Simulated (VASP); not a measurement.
A run of VASP 6.6.1:

File POSCAR:

```
Ti2C
1.0
    0.0000000000      4.2745698786      4.2745698786
    4.2745698786      0.0000000000      4.2745698786
    4.2745698786      4.2745698786      0.0000000000
Ti C
8 4
Direct
    0.8572739433      0.3809086856      0.3809086856
    0.3809086856      0.3809086856      0.3809086856
    0.3809086856      0.3809086856      0.8572739433
    0.8690913144      0.3927260567      0.8690913144
    0.8690913144      0.8690913144      0.8690913144
    0.3927260567      0.8690913144      0.8690913144
    0.8690913144      0.8690913144      0.3927260567
    0.3809086856      0.8572739433      0.3809086856
    0.6250000000      0.6250000000      0.6250000000
    0.1250000000      0.6250000000      0.6250000000
    0.6250000000      0.6250000000      0.1250000000
    0.6250000000      0.1250000000      0.6250000000
```

File INCAR.step1:

```
  PREC = Accurate
  ENCUT = 520
  EDIFF = 1E-7
  ISMEAR = 0
  SIGMA = 0.1
  LREAL = False
  LASPH = True
  NELM = 80
  ALGO = Normal
  ISIF = 2
  LWAVE = False
  LCHARG = True
  LMAXMIX = 4
  GGA = PS
  NBANDS = 68
```

File KPOINTS.step1:

```
regular mesh
0
Gamma
  8 8 8
```

INCAR.step2

```
  PREC = Accurate
  ENCUT = 520
  EDIFF = 1E-7
  ISMEAR = -5
  SIGMA = 0.1
  LREAL = False
  LASPH = True
  NELM = 80
  ALGO = Normal
  ISIF = 2
  LWAVE = False
  LCHARG = False
  LMAXMIX = 4
  GGA = PS
  LORBIT = 10
  NEDOS = 2001
  ICHARG = 11
```

File KPOINTS.step2:

```
regular mesh
0
Gamma
  12 12 12
```

Potentials or basis: VASP PAW PBE potentials, release 64 (Ti_sv, C).

Launch:

```sh
$ cat potpaw_PBE.64/Ti_sv/POTCAR potpaw_PBE.64/C/POTCAR > POTCAR
$ cp INCAR.step1 INCAR
$ cp KPOINTS.step1 KPOINTS
$ mpirun -np 1 vasp_std > vasp.out
$ cp INCAR.step2 INCAR
$ cp KPOINTS.step2 KPOINTS
$ mpirun -np 1 vasp_std > vasp.out
```

Hardware: 1 thread of Intel(R) Xeon(R) Platinum 8488C (Sapphire Rapids) (shared host).

**Question.** Estimate the wall time of this run.

**Answer.** Run time: 25 min on 1 thread of Intel(R) Xeon(R) Platinum 8488C (Sapphire Rapids), on a shared host, peak memory 0.65 GiB. Counts: k points 72.
